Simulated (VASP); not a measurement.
Input of a VASP 6.6.1 run:

The input INCAR:

```
ALGO = Normal
EDIFF = 1E-6
ENCUT = 520
GGA = PE
ISIF = 2
ISMEAR = -1
LASPH = T
LCHARG = T
LELF = T
LREAL = F
LVHAR = T
LWAVE = F
NBANDS = 24
NELM = 100
PREC = Accurate
SIGMA = 0.05
```

The input KPOINTS:

```
k-points
0
Gamma
  5 5 2
```

The input POSCAR:

```
RbScS2
1.0
    1.8163450000      3.1605380000      0.0501470000
   -1.9012510000      3.2095590000     -0.0253010000
    0.1770740000     -2.0950770000      7.3004360000
Rb Sc S
1 1 2
Direct
    0.0295611717      0.0209874355      0.0039762829
    0.4280712382      0.5778798910      0.5001506007
    0.2735188668      0.2789556700      0.7030287926
    0.8370333916      0.7490949596      0.3069401797
```

Potentials or basis: VASP PAW PBE potentials, release 64 (Rb_sv, Sc_sv, S).

Command:

```bash
$ cat potpaw_PBE.64/Rb_sv/POTCAR potpaw_PBE.64/Sc_sv/POTCAR potpaw_PBE.64/S/POTCAR > POTCAR
$ mpirun -np 1 vasp_std > vasp.out
```

Question: Predict the band gap on the k mesh.

Answer: 1.97 eV (least direct gap 2.65 eV).

Question: Estimate the pressure.

Answer: 11.3 GPa.

Question: Estimate the largest force.

Answer: 3.099 eV/Å.

Forces in eV/Å, atoms in the order of the input:
```
Rb   0.070  0.055 -0.084
Sc   2.214  1.708  1.336
S   -0.116 -0.847 -0.368
S   -2.168 -0.916 -0.883
```

Caveat: the k points lie up to 0.43 Å⁻¹ apart; an odd mesh through Γ misses points on the zone boundary, where band edges can lie; forces of over 1 eV/Å act on the atoms, so gaps and moduli don't describe the material at rest.

Timing: the PBE single point behind this (4 atoms in its input) took 82 s of wall time on one MPI rank of Intel Xeon Platinum 8488C (Sapphire Rapids). The host was shared with other jobs, which can slow a run.
